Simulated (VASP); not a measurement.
# ZnAu in VASP: notebook, part 2 of 3

VASP 6.6.1. The steps go on from the part before.

## Step 3: Relaxation of cell and atoms, PBE

This run uses another cell than the first one, of 16.24 Å³/atom.

Contents of INCAR:

```
PREC = Accurate ; ENCUT = 600
EDIFF = 1E-7 ; ISMEAR = 0
SIGMA = 0.1 ; LREAL = F
LASPH = T ; NELM = 80
ALGO = Fast ; ISIF = 3
LWAVE = F ; LCHARG = F
GGA = PE ; IBRION = 2
NSW = 100 ; EDIFFG = -0.01
```

Contents of KPOINTS:

```
regular mesh
0
Gamma
  18 18 18
```

Contents of POSCAR:

```
ZnAu
1.0
    3.1905344127      0.0000000000      0.0000000000
    0.0000000000      3.1905344127      0.0000000000
    0.0000000000      0.0000000000      3.1905344127
Zn Au
1 1
Direct
    0.5000000000      0.5000000000      0.5000000000
    0.0000000000      0.0000000000      0.0000000000
```

Potentials or basis: VASP PAW PBE potentials, release 64 (Zn, Au).

Run with:

```sh
cat potpaw_PBE.64/Zn/POTCAR potpaw_PBE.64/Au/POTCAR > POTCAR
mpirun -np 1 vasp_std > vasp.out
```

OUTCAR:

```text
PREC = Accurate
   ENCUT = 600
   EDIFF = 1E-7
   ISMEAR = 0
   LREAL = F
   LASPH = T
   NELM = 80
   ISIF = 3
   GGA = PE
   IBRION = 2
   NSW = 100
   EDIFFG = -0.01

 ion  position               nearest neighbor table
   1  0.500  0.500  0.500-   2 2.76   2 2.76   2 2.76   2 2.76   2 2.76   2 2.76   2 2.76   2 2.76

   2  0.000  0.000  0.000-   1 2.76   1 2.76   1 2.76   1 2.76   1 2.76   1 2.76   1 2.76   1 2.76

  LATTYP: Found a simple cubic cell.
 ALAT       =     3.1905344127

  Lattice vectors:

 A1 = (   3.1905344127,   0.0000000000,   0.0000000000)
 A2 = (   0.0000000000,   3.1905344127,   0.0000000000)
 A3 = (   0.0000000000,   0.0000000000,   3.1905344127)

Analysis of symmetry for initial positions (statically):
=====================================================================
 Subroutine PRICEL returns:
 Original cell was already a primitive cell.

 Routine SETGRP: Setting up the symmetry group for a
 simple cubic supercell.

 Subroutine GETGRP returns: Found 48 space group operations
 (whereof 48 operations were pure point group operations)
 out of a pool of 48 trial point group operations.

The static configuration has the point symmetry O_h .

Analysis of symmetry for dynamics (positions and initial velocities):
=====================================================================
 Subroutine PRICEL returns:
 Original cell was already a primitive cell.

 Routine SETGRP: Setting up the symmetry group for a
 simple cubic supercell.

 Subroutine GETGRP returns: Found 48 space group operations
 (whereof 48 operations were pure point group operations)
 out of a pool of 48 trial point group operations.

The dynamic configuration has the point symmetry O_h .

 Subroutine INISYM returns: Found 48 space group operations
 (whereof 48 operations are pure point group operations),
 and found     1 'primitive' translations

----------------------------------------------------------------------------------------

[... 139 lines left out ...]
  ext. energy  EPLUGINS =         0.00000000
  ---------------------------------------------------
  free energy    TOTEN  =        -4.75147049 eV

  energy without entropy =       -4.74959387  energy(sigma->0) =       -4.75053218

------------------------ aborting loop because EDIFF is reached ----------------------------------------

  FORCE on cell =-STRESS in cart. coord.  units (eV):
  Direction    XX          YY          ZZ          XY          YZ          ZX
  --------------------------------------------------------------------------------------
  -------------------------------------------------------------------------------------
  Total       -0.0661983     -0.0661983     -0.0661983     -0.0000000     -0.0000000      0.0000000
  in kB       -3.2656325     -3.2656325     -3.2656325     -0.0000000     -0.0000000      0.0000000
  external PRESSURE =      -3.2656325 kB  Pullay stress =       0.0000000 kB
[... 59 lines left out ...]
--------------------------------------- Ionic step        3  -------------------------------------------

 number of electron      22.9999985 magnetization

 Free energy of the ion-electron system (eV)
  ---------------------------------------------------
  ext. energy  EPLUGINS =         0.00000000
  ---------------------------------------------------
  free energy    TOTEN  =        -4.75155683 eV

  energy without entropy =       -4.74968957  energy(sigma->0) =       -4.75062320

 E-fermi :   6.6557     XC(G=0): -12.1594

 val. band max:        6.6554211220   @ k =   0.2778   0.0556   0.0000
 cond. band min:       6.7316146830   @ k =   0.2778   0.0556   0.0556
 fundamental gap:      0.0761935610
 Fermi energy:         6.6557357570

 k-point     1 :       0.0000    0.0000    0.0000
  band No.  band energies     occupation
      1      -3.6345      2.00000
      2      -1.3197      2.00000
      3      -1.3197      2.00000
      4      -0.7150      2.00000
      5      -0.7150      2.00000
      6      -0.7150      2.00000
      7       1.3416      2.00000
      8       1.3416      2.00000
      9       2.9481      2.00000
     10       2.9481      2.00000
     11       2.9481      2.00000
     12      11.5718      0.00000
     13      11.5718      0.00000
     14      11.5718      0.00000
[... 401 lines left out ...]
      2      -1.0276      2.00000
      3      -0.9263      2.00000
      4      -0.7723      2.00000
      5      -0.6588      2.00000
      6      -0.6279      2.00000
      7       1.2285      2.00000
      8       1.5071      2.00000
      9       2.1500      2.00000
     10       2.1673      2.00000
     11       2.8165      2.00000
     12       5.8728      2.00000
     13      12.5993      0.00000
     14      14.8133      0.00000
     15      16.9563      0.00000

 [... further k-points ...]

------------------------ aborting loop because EDIFF is reached ----------------------------------------

  FORCE on cell =-STRESS in cart. coord.  units (eV):
  Direction    XX          YY          ZZ          XY          YZ          ZX
  --------------------------------------------------------------------------------------
  -------------------------------------------------------------------------------------
  Total        0.0008848      0.0008848      0.0008848      0.0000000      0.0000000     -0.0000000
  in kB        0.0437661      0.0437661      0.0437661      0.0000000      0.0000000     -0.0000000
  external PRESSURE =       0.0437661 kB  Pullay stress =       0.0000000 kB
[... 17 lines left out ...]
  FREE ENERGIE OF THE ION-ELECTRON SYSTEM (eV)
  ---------------------------------------------------
  free  energy   TOTEN  =        -4.7515568345 eV

  energy  without entropy=       -4.7496895702  energy(sigma->0) =       -4.75062320

 reached required accuracy - stopping structural energy minimisation
```

OSZICAR:

```text
N       E                     dE             d eps       ncg     rms          rms(c)
DAV:   1     0.138694787808E+03    0.13869E+03   -0.12912E+04  6639   0.218E+03
DAV:   2    -0.370212701420E+00   -0.13907E+03   -0.13464E+03  6929   0.373E+02
DAV:   3    -0.515751547526E+01   -0.47873E+01   -0.47702E+01  8007   0.762E+01
[... 27 lines left out ...]
RMM:   3    -0.475158731029E+01    0.63683E-04   -0.21082E-04  6600   0.135E-01    0.543E-02
RMM:   4    -0.475156769896E+01    0.19611E-04   -0.26030E-05  6600   0.633E-02    0.315E-02
RMM:   5    -0.475155656499E+01    0.11134E-04   -0.10150E-05  6600   0.412E-02    0.365E-03
RMM:   6    -0.475155674490E+01   -0.17991E-06   -0.21133E-06  6695   0.132E-02    0.242E-03
RMM:   7    -0.475155683452E+01   -0.89623E-07   -0.37435E-07  4654   0.730E-03
   3 F= -.47515568E+01 E0= -.47506232E+01  d E =-.863428E-04
```

Wall time 2 min (1 thread of Intel Xeon 6975P-C (Granite Rapids), shared host); peak memory 0.29 GiB.

What came out:

* Free energy: -4.7516 eV
* Relaxed volume: 16.20 Å³/atom
* Relaxed cell: a = 3.188 Å, b = 3.188 Å, c = 3.188 Å, α = 90.00°, β = 90.00°, γ = 90.00°
* Space group after relaxing (to 0.1 Å): Pm-3m (No. 221)
* Energy gained by relaxing: 0.0 meV/atom
* Ionic steps: 3
* Pressure after relaxing: 0.0 GPa
* Band gap on the k mesh: zero (an odd number of electrons rules out a gap without spin polarisation)

Final structure:
```
Zn Au
1.0
     3.18766    0.00000    0.00000
     0.00000    3.18766    0.00000
     0.00000    0.00000    3.18766
Zn Au
1 1
Direct
  0.50000 0.50000 0.50000
  0.00000 0.00000 0.00000
```

Caveat: spin-orbit coupling is left out, which moves the levels of the heavy elements.

## Step 4: Single point, PBE

This run uses another cell than the first one, of 15.63 Å³/atom.

Contents of INCAR:

```
SYSTEM = ZnAu
ALGO = Normal ; EDIFF = 1E-6
ENCUT = 520 ; GGA = PE
ISIF = 2 ; ISMEAR = 0
LASPH = .True. ; LCHARG = .False.
LREAL = .False. ; LWAVE = .False.
NBANDS = 18 ; NELM = 60
PREC = Accurate ; SIGMA = 0.1
```

Contents of KPOINTS:

```
k-points
0
Gamma
  6 6 6
  0 0 0
```

Contents of POSCAR:

```
ZnAu
1.0
    3.1500525100      0.0000000000      0.0000000000
    0.0000000000      3.1500525100      0.0000000000
    0.0000000000      0.0000000000      3.1500525100
Zn Au
1 1
Direct
    0.5000000000      0.5000000000      0.5000000000
    0.0000000000      0.0000000000      0.0000000000
```

Potentials or basis: VASP PAW PBE potentials, release 64 (Zn, Au).

Run with:

```sh
cat potpaw_PBE.64/Zn/POTCAR potpaw_PBE.64/Au/POTCAR > POTCAR
mpirun -np 1 vasp_std > vasp.out
```

OUTCAR:

```text
SYSTEM = ZnAu
   EDIFF = 1E-6
   ENCUT = 520
   GGA = PE
   ISIF = 2
   ISMEAR = 0
   LASPH = .True.
   LREAL = .False.
   NELM = 60
   PREC = Accurate

 ion  position               nearest neighbor table
   1  0.500  0.500  0.500-   2 2.73   2 2.73   2 2.73   2 2.73   2 2.73   2 2.73   2 2.73   2 2.73

   2  0.000  0.000  0.000-   1 2.73   1 2.73   1 2.73   1 2.73   1 2.73   1 2.73   1 2.73   1 2.73

  LATTYP: Found a simple cubic cell.
 ALAT       =     3.1500525100

  Lattice vectors:

 A1 = (   3.1500525100,   0.0000000000,   0.0000000000)
 A2 = (   0.0000000000,   3.1500525100,   0.0000000000)
 A3 = (   0.0000000000,   0.0000000000,   3.1500525100)

Analysis of symmetry for initial positions (statically):
=====================================================================
 Subroutine PRICEL returns:
 Original cell was already a primitive cell.

 Routine SETGRP: Setting up the symmetry group for a
 simple cubic supercell.

 Subroutine GETGRP returns: Found 48 space group operations
 (whereof 48 operations were pure point group operations)
 out of a pool of 48 trial point group operations.

The static configuration has the point symmetry O_h .

Analysis of symmetry for dynamics (positions and initial velocities):
=====================================================================
 Subroutine PRICEL returns:
 Original cell was already a primitive cell.

 Routine SETGRP: Setting up the symmetry group for a
 simple cubic supercell.

 Subroutine GETGRP returns: Found 48 space group operations
 (whereof 48 operations were pure point group operations)
 out of a pool of 48 trial point group operations.

The dynamic configuration has the point symmetry O_h .

 Subroutine INISYM returns: Found 48 space group operations
 (whereof 48 operations are pure point group operations),
 and found     1 'primitive' translations

----------------------------------------------------------------------------------------

[... 106 lines left out ...]
     AMIX     =   0.40;   BMIX     =  1.00
     AMIX_MAG =   1.60;   BMIX_MAG =  1.00
  volume/ion in A,a.u.               =      15.63       105.47
  Fermi-wavevector in a.u.,A,eV,Ry     =   1.477972  2.792963 29.720598  2.184402
  Thomas-Fermi vector in A             =   2.592311
   LORBIT       =      0    0 simple, 1 ext, 2 COOP (PROOUT), +10 PAW based schemes
   GGA     = PE    functional components
   LHFCALC =     F    Hartree Fock is set to
   AEXX    =    0.0000 exact exchange contribution
   IVDW    =     0    specifies the selected vdW correction
   LEPSILON=     F    determine dielectric tensor
   LRPA    =     F    only Hartree local field effects (RPA)
 non-spin polarized calculation
 Gauss-broadening in eV      SIGMA  =   0.10
  energy-cutoff  :      520.00
  volume of cell :       31.26
 maximum number of plane-waves:       868
 NGX is ok and might be reduce to    24

 number of electron      23.0000004 magnetization

 Free energy of the ion-electron system (eV)
  ---------------------------------------------------
  ext. energy  EPLUGINS =         0.00000000
  ---------------------------------------------------
  free energy    TOTEN  =        -4.69051968 eV

  energy without entropy =       -4.68024832  energy(sigma->0) =       -4.68538400

 E-fermi :   7.1762     XC(G=0): -12.3619

 val. band max:        6.6046011148   @ k =   0.3333   0.1667   0.0000
 cond. band min:       7.2087406516   @ k =   0.3333   0.1667   0.1667
 fundamental gap:      0.6041395368
 Fermi energy:         7.1761514940

 k-point     1 :       0.0000    0.0000    0.0000
  band No.  band energies     occupation
      1      -3.5308      2.00000
      2      -1.0499      2.00000
      3      -1.0499      2.00000
      4      -0.3630      2.00000
      5      -0.3630      2.00000
      6      -0.3630      2.00000
[... 397 lines left out ...]
      5      -0.0270      2.00000
      6       0.6340      2.00000
[... 10 lines left out ...]
     17      12.9408      0.00000
     18      12.9408      0.00000

------------------------ aborting loop because EDIFF is reached ----------------------------------------

  FORCE on cell =-STRESS in cart. coord.  units (eV):
  Direction    XX          YY          ZZ          XY          YZ          ZX
  --------------------------------------------------------------------------------------
  -------------------------------------------------------------------------------------
  Total        0.9201191      0.9201191      0.9201191     -0.0000000      0.0000000     -0.0000000
  in kB       47.1629791     47.1629791     47.1629791     -0.0000000      0.0000000     -0.0000000
  external PRESSURE =      47.1629791 kB  Pullay stress =       0.0000000 kB

 VOLUME and BASIS-vectors are now :
 -----------------------------------------------------------------------------
  energy-cutoff  :      520.00
  volume of cell :       31.26
      direct lattice vectors                 reciprocal lattice vectors
     3.150052510  0.000000000  0.000000000     0.317455026  0.000000000  0.000000000
     0.000000000  3.150052510  0.000000000     0.000000000  0.317455026  0.000000000
     0.000000000  0.000000000  3.150052510     0.000000000  0.000000000  0.317455026

 POSITION                                       TOTAL-FORCE (eV/Angst)
 -----------------------------------------------------------------------------------
      1.57503      1.57503      1.57503         0.000000      0.000000      0.000000
      0.00000      0.00000      0.00000         0.000000      0.000000      0.000000
 -----------------------------------------------------------------------------------
    total drift:                                0.000000      0.000000     -0.000000

  FREE ENERGIE OF THE ION-ELECTRON SYSTEM (eV)
  ---------------------------------------------------
  free  energy   TOTEN  =        -4.6905196794 eV

  energy  without entropy=       -4.6802483205  energy(sigma->0) =       -4.68538400
```

OSZICAR:

```text
N       E                     dE             d eps       ncg     rms          rms(c)
DAV:   1     0.131022696482E+03    0.13102E+03   -0.11623E+04   760   0.167E+03
DAV:   2     0.318829693251E+00   -0.13070E+03   -0.12513E+03   728   0.317E+02
DAV:   3    -0.510881980200E+01   -0.54276E+01   -0.53892E+01   788   0.681E+01
DAV:   4    -0.515705997653E+01   -0.48240E-01   -0.48223E-01   774   0.578E+00
DAV:   5    -0.515757478993E+01   -0.51481E-03   -0.51480E-03   804   0.632E-01    0.844E+00
DAV:   6    -0.472403299421E+01    0.43354E+00   -0.12424E+00   758   0.121E+01    0.538E+00
DAV:   7    -0.469881878391E+01    0.25214E-01   -0.29016E-02   948   0.362E+00    0.288E+00
DAV:   8    -0.469051431152E+01    0.83045E-02   -0.98240E-03   744   0.102E+00    0.162E-01
DAV:   9    -0.469050727267E+01    0.70388E-05   -0.26644E-04   888   0.323E-01    0.755E-02
DAV:  10    -0.469051868889E+01   -0.11416E-04   -0.44210E-05   780   0.633E-02    0.176E-02
DAV:  11    -0.469051967944E+01   -0.99055E-06   -0.15561E-06   654   0.136E-02
   1 F= -.46905197E+01 E0= -.46853840E+01  d E =-.102714E-01
```

stdout:

```text
POSCAR found type information on POSCAR ZnAu
 POSCAR found :  2 types and       2 ions
 scaLAPACK will be used
 LDA part: xc-table for (Slater+PW92), standard interpolation
 POSCAR, INCAR and KPOINTS ok, starting setup
 FFT: planning ... GRIDC
 FFT: planning ... GRID_SOFT
 FFT: planning ... GRID
 WAVECAR not read
 entering main loop
```

Wall time 13 s (1 thread of Oxide Virtual Turin-like, shared host); peak memory 0.11 GiB.

What came out:

```
Free energy            : -4.6905 eV
Pressure               : 4.7 GPa
Band gap on the k mesh : zero (an odd number of electrons rules out a gap without spin polarisation)
```

Caveat: the cell stands under pressure; spin-orbit coupling is left out, which moves the levels of the heavy elements.

(Part 2 of 3 ends here.)

The gap in the log of VASP goes by the Fermi energy; the results here count the filled bands.